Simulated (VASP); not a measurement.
**InP: single point with r2SCAN**

Crystal: InP.

```
In P
1.0
     0.00000    2.95352    2.95352
     2.95352    0.00000    2.95352
     2.95352    2.95352    0.00000
In P
1 1
Direct
  0.00000 0.00000 0.00000
  0.25000 0.25000 0.25000
```

- Program: VASP 6.6.1
- Task: single point
- Functional: r2SCAN
- Potentials or basis: VASP PAW PBE potentials, release 64 (In_d, P)
- Cutoff: 550 eV
- k mesh: 8 × 8 × 8
- Occupations: gaussian, width 0.02 eV
- Spin: no spin polarisation
- Dipole correction: no
- Further INCAR settings: ALGO = Normal; EDIFF = 1e-06; NBANDS = 16

| Property | Result |
| --- | --- |
| Pressure | -0.1 GPa |
| Band gap on the k mesh | 1.03 eV |

Levels at points of the mesh, in eV from the valence-band top:
```csv
k point,band 5,band 6,band 7,band 8,band 9,band 10,band 11,band 12,band 13,band 14
"(0.00, 0.00, 0.00)",-14.45,-11.84,0.00,0.00,0.00,1.03,4.44,4.44,4.44,9.00
"(0.50, 0.00, 0.00)",-14.43,-10.11,-5.75,-0.97,-0.97,1.80,5.16,5.16,7.50,9.97
"(0.50, 0.50, 0.00)",-14.41,-9.46,-5.77,-2.33,-2.33,2.04,2.55,9.73,10.15,10.15
```

Wall time 71 s on 1 thread of Intel Xeon 8481C, with other jobs on the host, peak memory 0.2 GiB.

Caveat: the PAW data sets were made with another functional, which shifts forces and pressure a little; spin-orbit coupling is left out, which moves the levels of the heavy elements.
